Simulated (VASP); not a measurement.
NaI: relaxation of cell and atoms with PBE

NaI:

```xyz
8
Lattice="3.2785 3.3173 0.0641 3.2599 -3.1704 6.3954 3.1664 -3.3335 -6.4302" Properties=species:S:1:pos:R:3 pbc="T T T"
Na    6.4673   -3.2818    3.2208
Na    3.1245   -3.1908    0.0411
Na    0.0217    0.0146   -0.0365
Na    3.3040    0.1131    3.3074
I     3.2057   -3.3501   -3.2617
I     6.5078   -3.1987   -0.0406
I     3.1730    0.0241    0.0486
I     3.2917   -3.1776    3.1403
```

| Quantity | Value |
| --- | --- |
| Program | VASP 6.6.1 |
| Task | relaxation of cell and atoms |
| Functional | PBE |
| Potentials or basis | VASP PAW PBE potentials, release 64 (Na_pv, I) |
| Cutoff | 600 eV |
| k mesh | 4 × 2 × 2 |
| Occupations | gaussian, width 0.1 eV |
| Spin | no spin polarisation |
| Dipole correction | no |
| Further INCAR settings | ALGO = Normal; EDIFF = 1e-06; IBRION = 2; EDIFFG = -0.025; NSW = 80; ISIF = 3 |

```yaml
Relaxed_volume: 34.86 Å³/atom
Relaxed_cell: a = 4.621 Å, b = 7.998 Å, c = 7.990 Å, α = 109.21°, β = 89.85°, γ = 90.22°
Space_group_after_relaxing_to_0.1_Å: Pmmn (No. 59)
Energy_gained_by_relaxing: 6.5 meV/atom
Ionic_steps: 10
Pressure_after_relaxing: 0.0 GPa
Largest_force_after_relaxing: 0.024 eV/Å
Band_gap_on_the_k_mesh: 3.56 eV
```

Forces in eV/Å, atoms in the order of the input:
```
Na  -0.004  0.019  0.013
Na   0.011  0.005  0.003
Na   0.008 -0.009  0.020
Na  -0.012 -0.003 -0.014
I    0.014  0.001 -0.015
I   -0.002 -0.018 -0.014
I   -0.001  0.001  0.008
I   -0.013  0.004 -0.002
```

The path:
```tsv
step	energy change (eV)	largest force (eV/Å)	pressure (GPa)	volume (Å³)
1	0.0000	0.1540	0.42	273.39
2	-0.0165	0.1299	0.18	276.94
3	-0.0263	0.0804	-0.40	287.62
4	-0.0291	0.0937	-0.22	284.30
5	-0.0359	0.0834	-0.17	282.89
6	-0.0442	0.0625	-0.02	279.89
7	-0.0451	0.0611	0.05	278.46
8	-0.0478	0.0503	0.03	278.83
9	-0.0506	0.0302	-0.04	279.78
10	-0.0520	0.0237	0.01	278.85
```

Final structure:
```
Na I
1.0
     3.26580    3.26921   -0.00865
     3.26533   -3.28812    6.51893
     3.27873   -3.26371   -6.51425
Na I
4 4
Direct
  0.49695 0.00305 0.50412
  0.99784 0.49712 0.49721
  0.00096 0.99605 0.99903
  0.50269 0.50325 0.00121
  0.99776 0.25163 0.75063
  0.50272 0.74880 0.74732
  0.49923 0.24834 0.24859
  0.00183 0.75176 0.25190
```

Levels at points of the mesh, in eV from the valence-band top:
| k point | band 24 | band 25 | band 26 | band 27 | band 28 | band 29 | band 30 | band 31 | band 32 | band 33 |
| --- | --- | --- | --- | --- | --- | --- | --- | --- | --- | --- |
| (0.00, 0.00, 0.00) | -0.27 | -0.27 | -0.02 | -0.01 | 0.00 | 3.56 | 4.46 | 5.07 | 5.08 | 5.59 |
| (0.50, 0.00, 0.00) | -0.93 | -0.90 | -0.90 | -0.29 | -0.29 | 5.75 | 5.76 | 6.15 | 6.16 | 6.72 |
| (0.00, 0.50, 0.00) | -0.51 | -0.16 | -0.15 | -0.14 | -0.13 | 4.84 | 4.85 | 5.44 | 5.44 | 6.64 |
| (0.50, 0.50, 0.00) | -0.88 | -0.53 | -0.51 | -0.50 | -0.50 | 5.42 | 5.43 | 5.44 | 5.45 | 6.66 |
| (0.00, 0.00, 0.50) | -0.50 | -0.16 | -0.15 | -0.15 | -0.14 | 4.84 | 4.85 | 5.44 | 5.44 | 6.64 |
| (0.50, 0.00, 0.50) | -0.88 | -0.52 | -0.51 | -0.51 | -0.49 | 5.42 | 5.43 | 5.45 | 5.45 | 6.62 |
| (0.00, 0.50, 0.50) | -0.40 | -0.39 | -0.39 | -0.29 | -0.27 | 5.18 | 5.18 | 6.16 | 6.16 | 6.37 |
| (0.50, 0.50, 0.50) | -0.70 | -0.29 | -0.28 | -0.28 | -0.26 | 4.46 | 4.46 | 5.06 | 5.08 | 5.59 |

Run time: 7.7 min on 1 thread of Intel(R) Xeon(R) Platinum 8488C (Sapphire Rapids) (shared host), peak memory 0.5 GiB.

Caveat: the k points lie up to 0.42 Å⁻¹ apart in the final cell; spin-orbit coupling is left out, which moves the levels of the heavy elements.
